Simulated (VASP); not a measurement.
# CeO2 (qha) (Fm-3m) in VASP: a series of runs

Runs on CeO2 (qha). Level: PBEsol. Tasks: single point, relaxation of cell and atoms.

All numbers are computed with VASP 6.6.1; they aren't measurements. Logs are shortened: lines on timing, memory, paths and dates and some standing lists are left out, and cuts for length are marked.

## (1) The cell of the first run

The structure is cubic, space group Fm-3m (No. 225). Conventional cell: a = 5.398 Å, b = 5.398 Å, c = 5.398 Å, α = 90.00°, β = 90.00°, γ = 90.00°. Within 3.1 Å of Ce (site symmetry m-3m) lie 8 O at 2.34 Å. Within 3.1 Å of O (site symmetry -43m) lie 4 Ce at 2.34 Å and 6 O at 2.70 Å.

## (2) Single point, PBEsol

INCAR reads:

```
ALGO = Normal
EDIFF = 1E-7
ENCUT = 520
GGA = PS
ISIF = 2
ISMEAR = 0
LASPH = T
LCHARG = T
LELF = T
LREAL = F
LVHAR = T
LWAVE = F
NBANDS = 19
NELM = 60
PREC = Accurate
SIGMA = 0.01
```

KPOINTS reads:

```
k-points
0
Gamma
  12 12 12
```

POSCAR reads:

```
CeO2
1.0
    0.0000000000      2.6990184294      2.6990184294
    2.6990184294      0.0000000000      2.6990184294
    2.6990184294      2.6990184294      0.0000000000
Ce O
1 2
Direct
    0.0000000000      0.0000000000      0.0000000000
    0.2500000000      0.2500000000      0.2500000000
    0.7500000000      0.7500000000      0.7500000000
```

Potentials or basis: VASP PAW PBE potentials, release 64 (Ce, O).

The run is started by

```sh
$ cat potpaw_PBE.64/Ce/POTCAR potpaw_PBE.64/O/POTCAR > POTCAR
$ mpirun -np 1 vasp_std > vasp.out
```

OUTCAR:

```text
EDIFF = 1E-7
   ENCUT = 520
   GGA = PS
   ISIF = 2
   ISMEAR = 0
   LASPH = T
   LREAL = F
   NELM = 60
   PREC = Accurate

 ion  position               nearest neighbor table
   1  0.000  0.000  0.000-   3 2.34   3 2.34   3 2.34   2 2.34   3 2.34   2 2.34   2 2.34   2 2.34

   2  0.250  0.250  0.250-   1 2.34   1 2.34   1 2.34   1 2.34
   3  0.750  0.750  0.750-   1 2.34   1 2.34   1 2.34   1 2.34

  LATTYP: Found a face centered cubic cell.
 ALAT       =     5.3980368588

  Lattice vectors:

 A1 = (   0.0000000000,   2.6990184294,   2.6990184294)
 A2 = (   2.6990184294,   0.0000000000,   2.6990184294)
 A3 = (   2.6990184294,   2.6990184294,   0.0000000000)

Analysis of symmetry for initial positions (statically):
=====================================================================
 Subroutine PRICEL returns:
 Original cell was already a primitive cell.

 Routine SETGRP: Setting up the symmetry group for a
 face centered cubic supercell.

 Subroutine GETGRP returns: Found 48 space group operations
 (whereof 48 operations were pure point group operations)
 out of a pool of 48 trial point group operations.

The static configuration has the point symmetry O_h .

Analysis of symmetry for dynamics (positions and initial velocities):
=====================================================================
 Subroutine PRICEL returns:
 Original cell was already a primitive cell.

 Routine SETGRP: Setting up the symmetry group for a
 face centered cubic supercell.

 Subroutine GETGRP returns: Found 48 space group operations
 (whereof 48 operations were pure point group operations)
 out of a pool of 48 trial point group operations.

The dynamic configuration has the point symmetry O_h .

 Subroutine INISYM returns: Found 48 space group operations
 (whereof 48 operations are pure point group operations),
 and found     1 'primitive' translations

----------------------------------------------------------------------------------------

                                     Primitive cell

  volume of cell :      39.3231

  direct lattice vectors                    reciprocal lattice vectors
     0.000000000  2.699018429  2.699018429    -0.185252533  0.185252533  0.185252533
     2.699018429  0.000000000  2.699018429     0.185252533 -0.185252533  0.185252533
     2.699018429  2.699018429  0.000000000     0.185252533  0.185252533 -0.185252533

  length of vectors
     3.816988468  3.816988468  3.816988468     0.320866799  0.320866799  0.320866799

  position of ions in fractional coordinates (direct lattice)
     0.000000000  0.000000000  0.000000000
     0.250000000  0.250000000  0.250000000
     0.750000000  0.750000000  0.750000000

  ion indices of the primitive-cell ions
   primitive index   ion index
                 1           1
                 2           2
                 3           3

----------------------------------------------------------------------------------------

 KPOINTS: k-points

Automatic generation of k-mesh.
 Grid dimensions read from file:
 generate k-points for:   12   12   12

 Generating k-lattice:

  Cartesian coordinates                     Fractional coordinates (reciprocal lattice)
    -0.015437711  0.015437711  0.015437711     0.083333333  0.000000000  0.000000000
     0.015437711 -0.015437711  0.015437711     0.000000000  0.083333333  0.000000000
     0.015437711  0.015437711 -0.015437711     0.000000000  0.000000000  0.083333333

  Length of vectors
     0.026738900  0.026738900  0.026738900

  Shift w.r.t. Gamma in fractional coordinates (k-lattice)
     0.000000000  0.000000000  0.000000000

 Subroutine IBZKPT returns following result:
 ===========================================

 Found     72 irreducible k-points:

 Following reciprocal coordinates:
            Coordinates               Weight
  0.000000  0.000000  0.000000      1.000000
  0.083333  0.000000  0.000000      8.000000
  0.166667  0.000000  0.000000      8.000000
  0.250000  0.000000  0.000000      8.000000
  0.333333  0.000000  0.000000      8.000000
  0.416667  0.000000  0.000000      8.000000
[... 16 lines left out ...]
  0.500000  0.166667  0.000000     24.000000
 -0.416667  0.166667  0.000000     24.000000
 [... further k-points ...]
   k-points           NKPTS =     72   k-points in BZ     NKDIM =     72   number of bands    NBANDS=     19
   number of dos      NEDOS =    301   number of ions     NIONS =      3
   total plane-waves  NPLWV =  21952
   dimension x,y,z NGX =    28 NGY =   28 NGZ =   28
   dimension x,y,z NGXF=    56 NGYF=   56 NGZF=   56
   ions per type =               1   2
   NGX,Y,Z   is equivalent  to a cutoff of  12.20, 12.20, 12.20 a.u.
   NGXF,Y,Z  is equivalent  to a cutoff of  24.39, 24.39, 24.39 a.u.
 SYSTEM =  unknown system
   PREC   = accura    normal or accurate (medium, high low for compatibility)
   ISTART =      0    job   : 0-new  1-cont  2-samecut
   ICHARG =      2    charge: 1-file 2-atom 10-const
   ISPIN  =      1    spin polarized calculation?
   LNONCOLLINEAR =      F non collinear calculations
   LSORBIT =      F    spin-orbit coupling
   LASPH  =      T    aspherical Exc in radial PAW
   ENCUT  =  520.0 eV  38.22 Ry    6.18 a.u.   7.10  7.10  7.10*2*pi/ulx,y,z
   NELM   =     60;   NELMIN=  2; NELMDL= -5     # of ELM steps
   EDIFF  = 0.1E-06   stopping-criterion for ELM
   LREAL  =      F    real-space projection
   EDIFFG = 0.1E-05   stopping-criterion for IOM
   NSW    =      0    number of steps for IOM
   IBRION =     -1    ionic relax: 0-MD 1-quasi-New 2-CG
   NFREE  =      0    steps in history (QN), initial steepest desc. (CG)
   ISIF   =      2    stress and relaxation
   ISYM   =      2    0-nonsym 1-usesym 2-fastsym
   POTIM  = 0.5000    time-step for ionic-motion
   TEBEG  =    0.0;   TEEND  =   0.0 temperature during run
   PSTRESS=    0.0 pullay stress
   NELECT =      24.0000    total number of electrons
   NUPDOWN=      -1.0000    fix difference up-down
   EMIN   =  10.00;   EMAX   =-10.00  energy-range for DOS
   EFERMI =   0.00;   METHOD = LEGACY
   ISMEAR =     0;   SIGMA  =   0.01  broadening in eV -4-tet -1-fermi 0-gaus
   EFERMI_NEDOS =   21; number of points for ismear=-14 and -15
   IALGO  =     38    algorithm
   IMIX   =      4    mixing-type and parameters
     AMIX     =   0.40;   BMIX     =  1.00
     AMIX_MAG =   1.60;   BMIX_MAG =  1.00
  volume/ion in A,a.u.               =      13.11        88.46
  Fermi-wavevector in a.u.,A,eV,Ry     =   1.388660  2.624188 26.237173  1.928378
  Thomas-Fermi vector in A             =   2.512765
   LORBIT       =      0    0 simple, 1 ext, 2 COOP (PROOUT), +10 PAW based schemes
   GGA     = PS    functional components
   LHFCALC =     F    Hartree Fock is set to
   AEXX    =    0.0000 exact exchange contribution
   IVDW    =     0    specifies the selected vdW correction
   LEPSILON=     F    determine dielectric tensor
   LRPA    =     F    only Hartree local field effects (RPA)
 non-spin polarized calculation
 Gauss-broadening in eV      SIGMA  =   0.01
  energy-cutoff  :      520.00
  volume of cell :       39.32
 maximum number of plane-waves:      1071
   NGX = 15   NGY = 15   NGZ = 15

 number of electron      23.9999998 magnetization

 Free energy of the ion-electron system (eV)
  ---------------------------------------------------
  ext. energy  EPLUGINS =         0.00000000
  ---------------------------------------------------
  free energy    TOTEN  =       -27.54450188 eV

  energy without entropy =      -27.54450188  energy(sigma->0) =      -27.54450188

 E-fermi :   5.4099     XC(G=0): -11.6343

 val. band max:        5.2884891830   @ k =  -0.2500   0.2500   0.0000
 cond. band min:       7.2602100623   @ k =   0.5000   0.0000   0.0000
 fundamental gap:      1.9717208794
 Fermi energy:         5.4099288129

 k-point     1 :       0.0000    0.0000    0.0000
  band No.  band energies     occupation
      1     -27.1144      2.00000
      2     -10.9907      2.00000
      3     -10.0154      2.00000
      4      -9.2483      2.00000
      5      -9.2483      2.00000
      6      -9.2483      2.00000
[... 11 lines left out ...]
     18       8.2800      0.00000
     19       8.2800      0.00000

 k-point     2 :       0.0833    0.0000    0.0000
  band No.  band energies     occupation
      1     -27.0998      2.00000
      2     -11.2749      2.00000
      3     -10.0711      2.00000
      4      -9.2664      2.00000
      5      -9.2664      2.00000
      6      -8.9591      2.00000
[... 11 lines left out ...]
     18       8.2316      0.00000
     19       8.2316      0.00000

 k-point     3 :       0.1667    0.0000    0.0000
  band No.  band energies     occupation
      1     -27.0601      2.00000
      2     -11.8217      2.00000
      3     -10.2420      2.00000
      4      -9.3152      2.00000
      5      -9.3152      2.00000
      6      -8.3683      2.00000
[... 11 lines left out ...]
     18       8.1386      0.00000
     19       8.1386      0.00000

 k-point     4 :       0.2500    0.0000    0.0000
  band No.  band energies     occupation
      1     -27.0052      2.00000
      2     -12.3668      2.00000
      3     -10.4642      2.00000
      4      -9.3801      2.00000
      5      -9.3801      2.00000
      6      -7.7479      2.00000
[... 407 lines left out ...]
     18       8.0246      0.00000
     19       8.1686      0.00000

 k-point    23 :       0.5000    0.1667    0.0000
  band No.  band energies     occupation
      1     -26.8731      2.00000
      2     -13.0575      2.00000
      3     -11.6316      2.00000
      4      -9.6047      2.00000
      5      -8.6500      2.00000
      6      -6.9806      2.00000
[... 11 lines left out ...]
     18       8.0044      0.00000
     19       8.2540      0.00000

 k-point    24 :      -0.4167    0.1667    0.0000
  band No.  band energies     occupation
      1     -26.8692      2.00000
      2     -13.0405      2.00000
      3     -11.7456      2.00000
      4      -9.5706      2.00000
      5      -8.5594      2.00000
      6      -7.0242      2.00000
[... 11 lines left out ...]
     18       7.9624      0.00000
     19       8.2666      0.00000

 [... further k-points ...]

------------------------ aborting loop because EDIFF is reached ----------------------------------------

  FORCE on cell =-STRESS in cart. coord.  units (eV):
  Direction    XX          YY          ZZ          XY          YZ          ZX
  --------------------------------------------------------------------------------------
  -------------------------------------------------------------------------------------
  Total       -0.0075176     -0.0075176     -0.0075176     -0.0000000      0.0000000     -0.0000000
  in kB       -0.3062949     -0.3062949     -0.3062949     -0.0000000      0.0000000     -0.0000000
  external PRESSURE =      -0.3062949 kB  Pullay stress =       0.0000000 kB

 VOLUME and BASIS-vectors are now :
 -----------------------------------------------------------------------------
  energy-cutoff  :      520.00
  volume of cell :       39.32
      direct lattice vectors                 reciprocal lattice vectors
     0.000000000  2.699018429  2.699018429    -0.185252533  0.185252533  0.185252533
     2.699018429  0.000000000  2.699018429     0.185252533 -0.185252533  0.185252533
     2.699018429  2.699018429  0.000000000     0.185252533  0.185252533 -0.185252533

 POSITION                                       TOTAL-FORCE (eV/Angst)
 -----------------------------------------------------------------------------------
      0.00000      0.00000      0.00000        -0.000000     -0.000000     -0.000000
      1.34951      1.34951      1.34951         0.000000      0.000000     -0.000000
      4.04853      4.04853      4.04853        -0.000000     -0.000000      0.000000
 -----------------------------------------------------------------------------------
    total drift:                                0.000000      0.000000      0.000000

  FREE ENERGIE OF THE ION-ELECTRON SYSTEM (eV)
  ---------------------------------------------------
  free  energy   TOTEN  =       -27.5445018810 eV

  energy  without entropy=      -27.5445018810  energy(sigma->0) =      -27.54450188
```

Wall time 96 s (1 thread of Oxide Virtual Turin-like, shared host); peak memory 0.18 GiB.

What came out:

| Quantity | Value |
| --- | --- |
| Free energy | -27.5445 eV |
| Pressure | 0.0 GPa |
| Band gap on the k mesh | 1.97 eV, indirect (least direct gap 2.08 eV) |

Levels at points of the mesh, in eV from the valence-band top:
```csv
k point,band 9,band 10,band 11,band 12,band 13,band 14,band 15,band 16
"(0.00, 0.00, 0.00)",-3.98,-0.65,-0.65,-0.65,2.30,2.30,2.30,2.58
"(0.50, 0.00, 0.00)",-1.30,-1.25,-0.82,-0.82,1.97,2.17,2.17,2.31
"(0.50, 0.50, 0.00)",-1.21,-0.83,-0.83,-0.65,2.00,2.12,2.12,2.30
```

Caveat: the PAW data sets were made with another functional, which shifts forces and pressure a little; spin-orbit coupling is left out, which moves the levels of the heavy elements; without U or exact exchange the f levels are misplaced, which can close gaps and shift moments and volumes.

[end of part 1 of 2]
